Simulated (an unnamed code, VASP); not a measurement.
**Hf5S3: VASP beside the unnamed code**

```xyz
8
Lattice="5.4048 0.0000 0.0000 0.0000 5.4048 0.0000 0.0000 0.0000 5.4048" Properties=species:S:1:pos:R:3 pbc="T T T"
Hf    2.7024    0.0000    0.0000
Hf    0.0000    2.7024    0.0000
Hf    0.0000    0.0000    2.7024
Hf    0.0000    0.0000    0.0000
Hf    2.7024    2.7024    2.7024
S     0.0000    2.7024    2.7024
S     2.7024    0.0000    2.7024
S     2.7024    2.7024    0.0000
```

Alike in both runs: functional PBE; k mesh 3 × 3 × 3; occupations gaussian, width 0.2 eV; no spin polarisation.

The unnamed code relaxed the structure, and its values are those at the end. VASP's run is a single point on that final structure, the one shown.

|  | VASP | unnamed code |
| --- | --- | --- |
| version | VASP 6.6.1 | unnamed code |
| potentials or method | VASP PAW PBE potentials, release 64 (Hf_pv, S) | scalar-relativistic, plane waves, PAW |
| plane-wave cutoff (eV) | 500 | 420 |
| valence electrons in the cell | 68 | 148 |

|  | VASP | unnamed code | unnamed code less VASP |
| --- | --- | --- | --- |
| gap on the k mesh at the Fermi level (eV) | none | none | - |
| pressure (GPa) | -0.5 | 0.1 | +0.64 |

A gap of «none» marks a metal or a gap that the smearing closes. VASP's potentials hold 68 valence electrons a cell and the unnamed code's 148, so a difference there can come from the potentials and not from the codes.

The k mesh is coarse, so the values compare programs but aren't converged. Neither program's run includes spin-orbit coupling.

Cost of the runs:

- unnamed code: 52 s of wall time on 1 thread of an AMD EPYC 7571, started by `dft run input.yaml --threads 1 --pin off --max-ram 2560MiB --backend cpu --events-out ev --progress --plain --runs-dir out`.

Each run was timed once on a shared host, so it is rough. The unnamed code's time covers its whole relaxation, of 3 steps. The unnamed code was a development build.
